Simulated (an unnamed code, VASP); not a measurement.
**C: VASP beside the unnamed code**

```
CELL_PARAMETERS angstrom
-0.00045 3.94541 0.00043
0.00176 0.00053 4.73584
5.02956 -0.00056 0.00180
ATOMIC_POSITIONS crystal
C 0.99991 0.99992 0.36913
C 0.00002 0.49999 0.13088
C 0.00011 0.00011 0.63090
C 0.99997 0.50001 0.86911
C 0.64005 0.11704 0.66676
C 0.36000 0.61701 0.83323
C 0.63996 0.38299 0.83321
C 0.36012 0.88303 0.66681
C 0.35995 0.88296 0.33324
C 0.64000 0.38298 0.16676
C 0.36002 0.61700 0.16678
C 0.63989 0.11696 0.33319
```

Change from the starting cell: cell x1, atoms moved at random (sigma 0.05 Å) and cell strained at random (1.5 %), then relaxed without symmetry.

Alike in both runs: functional PBE; k mesh 4 × 4 × 4; occupations gaussian, width 0.1 eV; no spin polarisation.

The unnamed code relaxed the structure, and its values are those at the end. VASP's run is a single point on that final structure, the one shown.

```csv
,VASP,unnamed code
version,VASP 6.6.1,unnamed code
potentials or method,"VASP PAW PBE potentials, release 64 (C)","scalar-relativistic, plane waves, PAW"
plane-wave cutoff (eV),520,420
valence electrons in the cell,48,48
```

The unnamed code gave:

```
gap on the k mesh at the Fermi level (eV) : 1.65
least direct gap on the mesh (eV)         : 2.51
pressure (GPa)                            : 0.0
rms of the force components (eV/Å)        : 0.002
```

Task: Estimate VASP's values.

Result: gap on the k mesh at the Fermi level (eV): 1.64; least direct gap on the mesh (eV): 2.51; pressure (GPa): 0.5; rms of the force components (eV/Å): 0.031.

With one functional, cell and mesh, what is left measures potentials, basis and numerics.

Time and hardware:

- unnamed code: 33 s of wall time on 1 thread of an AMD EPYC 9R45 (Zen 5), started by `dft run input.yaml --threads 1 --pin off --max-ram 2560MiB --backend cpu --events-out ev --progress --plain --runs-dir out`.

Each time is that of a single run on a shared host, so it is rough. The unnamed code's time covers its whole relaxation, of 9 steps. The unnamed code was a development build.
